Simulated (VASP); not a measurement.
Write the native input for VASP 6.6.1 that does the following.

* Task: single point
* Functional: PBEsol
* Potentials or basis: VASP PAW PBE potentials, release 64 (Si, N)
* Cutoff: 520 eV
* k mesh: 2 × 2 × 2
* Occupations: gaussian, width 0.05 eV
* Spin: collinear spin, ferromagnetic start
* Starting moments: [0.0, 0.0, 0.0, 0.0, 0.0, 0.0, 0.0, 0.0, 0.0, 0.0, 0.0, 0.0, 0.0, 0.0, 0.0, 0.0, 1.0] μB
* Dipole correction: no
* Further INCAR settings: ALGO = Normal; EDIFF = 1e-06; NBANDS = 52

The structure of Si16N (a cell with a defect) lies in POSCAR:

```
Si16N
1.0
    0.0000000000      5.4300000000      5.4300000000
    5.4300000000      0.0000000000      5.4300000000
    5.4300000000      5.4300000000      0.0000000000
Si N
16 1
Direct
    0.0189376573     -0.0271009888      0.0393057565
    0.1344122790      0.1276169178      0.1624326058
    0.0203373792     -0.0327656421      0.5322497185
    0.1387626221      0.0925218622      0.6631561342
   -0.0382804043      0.5992522337     -0.0585949511
    0.1349166635      0.5725198732      0.1560516976
    0.0142567576      0.4677853521      0.5264915308
    0.1714451101      0.5997029413      0.6020448790
    0.4997187040      0.0184983949     -0.0015432857
    0.6456635422      0.1079789668      0.1354265210
    0.5125931192     -0.0130015754      0.5111035643
    0.6465501629      0.1137222997      0.6244353229
    0.5056898243      0.4817550815     -0.0004720060
    0.6004576332      0.6514751394      0.1044883484
    0.5450619783      0.4874203942      0.4747633721
    0.6418087616      0.6127722871      0.6254715569
    1.0449909698      0.3933552425      0.1524846247
```

One way to write it, as run:

INCAR

```
SYSTEM = Si16N
ALGO = Normal
EDIFF = 1E-6
ENCUT = 520
GGA = PS
GGA_COMPAT = .FALSE.
ISIF = 2
ISMEAR = 0
ISPIN = 2
LASPH = .TRUE.
LCHARG = .FALSE.
LORBIT = 11
LREAL = .FALSE.
LWAVE = .FALSE.
MAGMOM = 0 0 0 0 0 0 0 0 0 0 0 0 0 0 0 0 1
NBANDS = 52
NELM = 200
PREC = Accurate
SIGMA = 0.05
```

KPOINTS

```
k-points
0
G
  2 2 2
  0 0 0
```

Potentials or basis: VASP PAW PBE potentials, release 64 (Si, N).

Launch:

```bash
$ cat potpaw_PBE.64/Si/POTCAR potpaw_PBE.64/N/POTCAR > POTCAR
$ mpirun -np 1 vasp_std > vasp.out
```

Results of the run:

```json
{
 "Pressure": "1.5 GPa",
 "Largest force": "0.064 eV/Å",
 "Net moment": "0.00 μB per cell",
 "Valence electrons inside the program's atomic spheres": "Si 1.64, 1.66, 1.70, 1.69, 1.63, 1.73, 1.71, 1.68 (each value once); N 3.82"
}
```

Caveat: the k points lie up to 0.50 Å⁻¹ apart; the PAW data sets were made with another functional, which shifts forces and pressure a little.

It took 9.2 min on 1 thread of Oxide Virtual Turin-like Processor, with other jobs on the host, peak memory 0.7 GiB.
